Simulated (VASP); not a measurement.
# BiTe (P1) in VASP: single point with PBEsol

Aim: the single point of BiTe with PBEsol.

Everything below comes from runs of VASP 6.6.1. Logs are shortened: lines on timing, memory, paths and dates and some standing lists are left out, and cuts for length are marked.

**1. The cell of the first run**

The typed cell holds 2 atoms: a = 4.768 Å, b = 4.698 Å, c = 4.545 Å, α = 60.07°, β = 59.68°, γ = 58.28°.

**2. Single point, PBEsol (atoms moved at random and the cell strained at random)**

File INCAR:

```
SYSTEM = BiTe
PREC = Accurate ; ENCUT = 500
EDIFF = 1E-6 ; ISMEAR = 0
SIGMA = 0.15 ; LREAL = .False.
LASPH = .True. ; NELM = 120
ALGO = Normal ; ISIF = 2
LWAVE = .False. ; LCHARG = .False.
GGA = PS ; NBANDS = 18
GGA_COMPAT = .False.
```

File KPOINTS:

```
Automatic mesh
0
Gamma
  10 10 10
  0 0 0
```

File POSCAR:

```
BiTe
1.0
   -0.0017166714      3.3073690675      3.4337221689
    3.2358499621      0.0262290944      3.4057764031
    3.1912311556      3.2348044952      0.0708479009
Bi Te
1 1
Direct
   -0.0118313062      0.0176712599      0.0079120004
    0.5118313062      0.4823287401      0.4920879996
```

Potentials or basis: VASP PAW PBE potentials, release 64 (Bi_d, Te).

Run with:

```sh
$ cat potpaw_PBE.64/Bi_d/POTCAR potpaw_PBE.64/Te/POTCAR > POTCAR
$ mpirun -np 1 vasp_std > vasp.out
```

OUTCAR:

```text
SYSTEM = BiTe
   PREC = Accurate
   ENCUT = 500
   EDIFF = 1E-6
   ISMEAR = 0
   LREAL = .False.
   LASPH = .True.
   NELM = 120
   ISIF = 2
   GGA = PS

 ion  position               nearest neighbor table
   1  0.988  0.018  0.008-   2 3.05   2 3.24   2 3.29   2 3.35   2 3.38   2 3.43
   2  0.512  0.482  0.492-   1 3.05   1 3.24   1 3.29   1 3.35   1 3.38   1 3.43

  Warning from LATTYP: Got some problem with cell dimensions!
  Tried to take original basis but could not verify dimensions!
  LATTYP: Found a triclinic cell.
 ALAT       =     4.6377909381
 B/A-ratio  =     1.3862435804
 C/A-ratio  =     1.0279697716
 COS(alpha) =     0.0005536766
 COS(beta)  =     0.5333458418
 COS(gamma) =     0.6837039458

  Lattice vectors:

 A1 = (   3.1929478270,  -0.0725645723,  -3.3628742680)
 A2 = (   6.4287977891,  -0.0463354779,   0.0429021351)
 A3 = (   0.0017166714,  -3.3073690675,  -3.4337221689)

Analysis of symmetry for initial positions (statically):
=====================================================================
 Subroutine PRICEL returns:
 Original cell was already a primitive cell.

 Routine SETGRP: Setting up the symmetry group for a
 triclinic supercell.

 Subroutine GETGRP returns: Found  1 space group operations
 (whereof  1 operations were pure point group operations)
 out of a pool of  2 trial point group operations.

The static configuration has the point symmetry C_1 .

Analysis of symmetry for dynamics (positions and initial velocities):
=====================================================================
 Subroutine PRICEL returns:
 Original cell was already a primitive cell.

 Routine SETGRP: Setting up the symmetry group for a
 triclinic supercell.

 Subroutine GETGRP returns: Found  1 space group operations
 (whereof  1 operations were pure point group operations)
 out of a pool of  2 trial point group operations.

The dynamic configuration has the point symmetry C_1 .

 Subroutine INISYM returns: Found  1 space group operations
 (whereof  1 operations are pure point group operations),
 and found     1 'primitive' translations

----------------------------------------------------------------------------------------

                                     Primitive cell

  volume of cell :      70.8618

  direct lattice vectors                    reciprocal lattice vectors
    -0.001716671  3.307369067  3.433722169    -0.155445810  0.150142584  0.146533758
     3.235849962  0.026229094  3.405776403     0.153441022 -0.154638044  0.149024431
     3.191231156  3.234804495  0.070847901     0.157688679  0.156880912 -0.151029219

  length of vectors
     4.767508891  4.697949111  4.544550125     0.261109819  0.263941950  0.268862725

  position of ions in fractional coordinates (direct lattice)
     0.988168694  0.017671260  0.007912000
     0.511831306  0.482328740  0.492088000

  ion indices of the primitive-cell ions
   primitive index   ion index
                 1           1
                 2           2

----------------------------------------------------------------------------------------

 KPOINTS: Automatic mesh

Automatic generation of k-mesh.
 Grid dimensions read from file:
 generate k-points for:   10   10   10

 Generating k-lattice:

  Cartesian coordinates                     Fractional coordinates (reciprocal lattice)
    -0.015544581  0.015014258  0.014653376     0.100000000 -0.000000000 -0.000000000
     0.015344102 -0.015463804  0.014902443     0.000000000  0.100000000 -0.000000000
     0.015768868  0.015688091 -0.015102922     0.000000000  0.000000000  0.100000000

  Length of vectors
     0.026110982  0.026394195  0.026886272

  Shift w.r.t. Gamma in fractional coordinates (k-lattice)
     0.000000000  0.000000000  0.000000000

 Subroutine IBZKPT returns following result:
 ===========================================

 Found    504 irreducible k-points:

 Following reciprocal coordinates:
            Coordinates               Weight
  0.000000  0.000000  0.000000      1.000000
  0.100000  0.000000 -0.000000      2.000000
  0.200000  0.000000 -0.000000      2.000000
  0.300000  0.000000 -0.000000      2.000000
  0.400000  0.000000 -0.000000      2.000000
  0.500000  0.000000 -0.000000      1.000000
[... 16 lines left out ...]
 -0.400000  0.200000 -0.000000      2.000000
 -0.300000  0.200000  0.000000      2.000000
 [... further k-points ...]
   k-points           NKPTS =    504   k-points in BZ     NKDIM =    504   number of bands    NBANDS=     18
   number of dos      NEDOS =    301   number of ions     NIONS =      2
   total plane-waves  NPLWV =  46656
   dimension x,y,z NGX =    36 NGY =   36 NGZ =   36
   dimension x,y,z NGXF=    72 NGYF=   72 NGZF=   72
   ions per type =               1   1
   NGX,Y,Z   is equivalent  to a cutoff of  12.55, 12.74, 13.17 a.u.
   NGXF,Y,Z  is equivalent  to a cutoff of  25.11, 25.48, 26.34 a.u.
 SYSTEM =  BiTe
   PREC   = accura    normal or accurate (medium, high low for compatibility)
   ISTART =      0    job   : 0-new  1-cont  2-samecut
   ICHARG =      2    charge: 1-file 2-atom 10-const
   ISPIN  =      1    spin polarized calculation?
   LNONCOLLINEAR =      F non collinear calculations
   LSORBIT =      F    spin-orbit coupling
   LASPH  =      T    aspherical Exc in radial PAW
   ENCUT  =  500.0 eV  36.75 Ry    6.06 a.u.   8.69  8.57  8.29*2*pi/ulx,y,z
   NELM   =    120;   NELMIN=  2; NELMDL= -5     # of ELM steps
   EDIFF  = 0.1E-05   stopping-criterion for ELM
   LREAL  =      F    real-space projection
   EDIFFG = 0.1E-04   stopping-criterion for IOM
   NSW    =      0    number of steps for IOM
   IBRION =     -1    ionic relax: 0-MD 1-quasi-New 2-CG
   NFREE  =      0    steps in history (QN), initial steepest desc. (CG)
   ISIF   =      2    stress and relaxation
   ISYM   =      2    0-nonsym 1-usesym 2-fastsym
   POTIM  = 0.5000    time-step for ionic-motion
   TEBEG  =    0.0;   TEEND  =   0.0 temperature during run
   PSTRESS=    0.0 pullay stress
   NELECT =      21.0000    total number of electrons
   NUPDOWN=      -1.0000    fix difference up-down
   EMIN   =  10.00;   EMAX   =-10.00  energy-range for DOS
   EFERMI =   0.00;   METHOD = LEGACY
   ISMEAR =     0;   SIGMA  =   0.15  broadening in eV -4-tet -1-fermi 0-gaus
   EFERMI_NEDOS =   21; number of points for ismear=-14 and -15
   IALGO  =     38    algorithm
   IMIX   =      4    mixing-type and parameters
     AMIX     =   0.40;   BMIX     =  1.00
     AMIX_MAG =   1.60;   BMIX_MAG =  1.00
  volume/ion in A,a.u.               =      35.43       239.10
  Fermi-wavevector in a.u.,A,eV,Ry     =   1.091467  2.062574 16.208625  1.191300
  Thomas-Fermi vector in A             =   2.227713
   LORBIT       =      0    0 simple, 1 ext, 2 COOP (PROOUT), +10 PAW based schemes
   GGA     = PS    functional components
   LHFCALC =     F    Hartree Fock is set to
   AEXX    =    0.0000 exact exchange contribution
   IVDW    =     0    specifies the selected vdW correction
   LEPSILON=     F    determine dielectric tensor
   LRPA    =     F    only Hartree local field effects (RPA)
 non-spin polarized calculation
 Gauss-broadening in eV      SIGMA  =   0.15
  energy-cutoff  :      500.00
  volume of cell :       70.86
 maximum number of plane-waves:      1823
   NGX = 17   NGY = 17   NGZ = 17

 number of electron      21.0000001 magnetization

 Free energy of the ion-electron system (eV)
  ---------------------------------------------------
  ext. energy  EPLUGINS =         0.00000000
  ---------------------------------------------------
  free energy    TOTEN  =        -7.87805530 eV

  energy without entropy =       -7.85913522  energy(sigma->0) =       -7.86859526

 E-fermi :   5.9733     XC(G=0):  -9.3870

 val. band max:        5.9722614777   @ k =   0.1000  -0.1000   0.1000
 cond. band min:       5.9743692932   @ k =  -0.3000   0.2000   0.0000
 fundamental gap:      0.0021078155
 Fermi energy:         5.9732667808

 k-point     1 :       0.0000    0.0000    0.0000
  band No.  band energies     occupation
      1     -17.1192      2.00000
      2     -17.1112      2.00000
      3     -17.0936      2.00000
      4     -17.0801      2.00000
      5     -17.0797      2.00000
      6      -7.3310      2.00000
[... 10 lines left out ...]
     17      11.4224      0.00000
     18      12.4994      0.00000

 k-point     2 :       0.1000    0.0000   -0.0000
  band No.  band energies     occupation
      1     -17.1195      2.00000
      2     -17.1108      2.00000
      3     -17.0932      2.00000
      4     -17.0800      2.00000
      5     -17.0796      2.00000
      6      -7.2484      2.00000
[... 10 lines left out ...]
     17      11.9710      0.00000
     18      13.0748      0.00000

 k-point     3 :       0.2000    0.0000   -0.0000
  band No.  band energies     occupation
      1     -17.1204      2.00000
      2     -17.1098      2.00000
      3     -17.0923      2.00000
      4     -17.0801      2.00000
      5     -17.0791      2.00000
      6      -7.0035      2.00000
[... 10 lines left out ...]
     17      13.1572      0.00000
     18      14.2404      0.00000

 k-point     4 :       0.3000    0.0000   -0.0000
  band No.  band energies     occupation
      1     -17.1216      2.00000
      2     -17.1087      2.00000
      3     -17.0913      2.00000
      4     -17.0800      2.00000
      5     -17.0785      2.00000
      6      -6.6060      2.00000
[... 10 lines left out ...]
     17      14.4634      0.00000
     18      15.5976      0.00000

 k-point     5 :       0.4000    0.0000   -0.0000
  band No.  band energies     occupation
      1     -17.1226      2.00000
      2     -17.1078      2.00000
      3     -17.0906      2.00000
      4     -17.0797      2.00000
      5     -17.0779      2.00000
      6      -6.0827      2.00000
[... 10 lines left out ...]
     17      14.5047      0.00000
     18      15.9205      0.00000

 k-point     6 :       0.5000    0.0000   -0.0000
  band No.  band energies     occupation
      1     -17.1230      2.00000
      2     -17.1075      2.00000
      3     -17.0904      2.00000
      4     -17.0796      2.00000
      5     -17.0777      2.00000
      6      -5.6469      2.00000
[... 10 lines left out ...]
     17      14.3126      0.00000
     18      14.8237      0.00000

 k-point     7 :       0.0000    0.1000    0.0000
  band No.  band energies     occupation
      1     -17.1195      2.00000
      2     -17.1108      2.00000
      3     -17.0934      2.00000
      4     -17.0801      2.00000
      5     -17.0793      2.00000
      6      -7.2480      2.00000
[... 10 lines left out ...]
     17      11.9924      0.00000
     18      13.0899      0.00000

 k-point     8 :       0.1000    0.1000    0.0000
  band No.  band energies     occupation
      1     -17.1190      2.00000
      2     -17.1114      2.00000
      3     -17.0929      2.00000
      4     -17.0807      2.00000
      5     -17.0791      2.00000
      6      -7.2349      2.00000
[... 10 lines left out ...]
     17      12.3149      0.00000
     18      12.9886      0.00000
[... 229 lines left out ...]
     17      12.7956      0.00000
     18      13.3447      0.00000

 k-point    20 :       0.3000    0.2000    0.0000
  band No.  band energies     occupation
      1     -17.1189      2.00000
      2     -17.1118      2.00000
      3     -17.0896      2.00000
      4     -17.0833      2.00000
      5     -17.0765      2.00000
      6      -6.7155      2.00000
[... 10 lines left out ...]
     17      13.4728      0.00000
     18      14.0793      0.00000

 k-point    21 :       0.4000    0.2000    0.0000
  band No.  band energies     occupation
      1     -17.1199      2.00000
      2     -17.1108      2.00000
      3     -17.0888      2.00000
      4     -17.0833      2.00000
      5     -17.0760      2.00000
      6      -6.3398      2.00000
[... 10 lines left out ...]
     17      14.3865      0.00000
     18      15.2217      0.00000

 k-point    22 :       0.5000    0.2000   -0.0000
  band No.  band energies     occupation
      1     -17.1212      2.00000
      2     -17.1094      2.00000
      3     -17.0888      2.00000
      4     -17.0825      2.00000
      5     -17.0760      2.00000
      6      -5.8739      2.00000
[... 10 lines left out ...]
     17      14.6184      0.00000
     18      15.4328      0.00000

 k-point    23 :      -0.4000    0.2000   -0.0000
  band No.  band energies     occupation
      1     -17.1223      2.00000
      2     -17.1081      2.00000
      3     -17.0893      2.00000
      4     -17.0814      2.00000
      5     -17.0765      2.00000
      6      -5.5532      2.00000
[... 10 lines left out ...]
     17      14.6720      0.00000
     18      16.3185      0.00000

 k-point    24 :      -0.3000    0.2000    0.0000
  band No.  band energies     occupation
      1     -17.1228      2.00000
      2     -17.1074      2.00000
      3     -17.0904      2.00000
      4     -17.0803      2.00000
      5     -17.0772      2.00000
      6      -5.9578      2.00000
[... 10 lines left out ...]
     17      13.8603      0.00000
     18      15.2131      0.00000

 [... further k-points ...]

------------------------ aborting loop because EDIFF is reached ----------------------------------------

  FORCE on cell =-STRESS in cart. coord.  units (eV):
  Direction    XX          YY          ZZ          XY          YZ          ZX
  --------------------------------------------------------------------------------------
  -------------------------------------------------------------------------------------
  Total       -0.4996619     -1.2618978     -2.1384843      0.0056128     -0.0326311     -0.0378085
  in kB      -11.2973064    -28.5313855    -48.3509228      0.1269055     -0.7377861     -0.8548470
  external PRESSURE =     -29.3932049 kB  Pullay stress =       0.0000000 kB

 VOLUME and BASIS-vectors are now :
 -----------------------------------------------------------------------------
  energy-cutoff  :      500.00
  volume of cell :       70.86
      direct lattice vectors                 reciprocal lattice vectors
    -0.001716671  3.307369067  3.433722169    -0.155445810  0.150142584  0.146533758
     3.235849962  0.026229094  3.405776403     0.153441022 -0.154638044  0.149024431
     3.191231156  3.234804495  0.070847901     0.157688679  0.156880912 -0.151029219

 POSITION                                       TOTAL-FORCE (eV/Angst)
 -----------------------------------------------------------------------------------
      0.08073      3.29430      3.45384        -0.380326      0.052050     -0.042386
      3.13023      3.29727      3.43505         0.380326     -0.052050      0.042386
 -----------------------------------------------------------------------------------
    total drift:                                0.000265     -0.000215      0.000115

  FREE ENERGIE OF THE ION-ELECTRON SYSTEM (eV)
  ---------------------------------------------------
  free  energy   TOTEN  =        -7.8780552956 eV

  energy  without entropy=       -7.8591352216  energy(sigma->0) =       -7.86859526
```

Run time: 7 min. Hardware: 1 thread of Oxide Virtual Turin-like, shared host; peak memory 0.65 GiB.

What came out:

```yaml
Free_energy: -7.8781 eV
Pressure: -2.9 GPa
Largest_force: 0.386 eV/Å
Band_gap_on_the_k_mesh: zero (an odd number of electrons rules out a gap without spin polarisation)
```

Forces in eV/Å, atoms in the order of the input:
```
Bi  -0.380  0.052 -0.042
Te   0.380 -0.052  0.042
```

Stress tensor (GPa, compression positive):
```
-1.13  0.01 -0.09
 0.01 -2.85 -0.07
-0.09 -0.07 -4.84
```

Levels at points of the mesh, in eV from the Fermi level:
```csv
k point,band 6,band 7,band 8,band 9,band 10,band 11,band 12,band 13,band 14,band 15
"(0.00, 0.00, 0.00)",-13.30,-8.29,-2.80,-2.52,-2.00,1.33,2.05,2.56,4.52,4.81
"(0.50, 0.00, 0.00)",-11.62,-11.03,-2.00,-1.89,-1.56,-0.77,-0.45,-0.27,6.91,7.44
"(0.00, 0.50, 0.00)",-11.68,-10.92,-2.03,-1.90,-1.68,-0.86,-0.62,-0.22,6.91,7.73
"(0.50, 0.50, 0.00)",-11.97,-9.66,-5.28,-3.92,-3.66,2.04,3.56,3.73,4.20,8.48
"(0.00, 0.00, 0.50)",-11.50,-11.03,-2.09,-2.02,-1.74,-0.99,-0.64,-0.35,7.12,7.72
"(0.50, 0.00, 0.50)",-11.63,-10.02,-5.43,-4.17,-3.48,1.88,3.15,4.00,4.71,8.11
"(0.00, 0.50, 0.50)",-11.40,-10.31,-5.43,-4.13,-3.59,2.26,2.92,3.74,4.99,8.29
"(0.50, 0.50, 0.50)",-11.63,-11.01,-2.00,-1.81,-1.67,-0.74,-0.49,-0.31,6.87,7.42
```

Caveat: the cell differs from its parent crystal (atoms moved at random and the cell strained at random); the PAW data sets were made with another functional, which shifts forces and pressure a little; spin-orbit coupling is left out, which moves the levels of the heavy elements; an odd number of electrons without spin polarisation forces a metal; a magnetic or distorted state may lie lower.
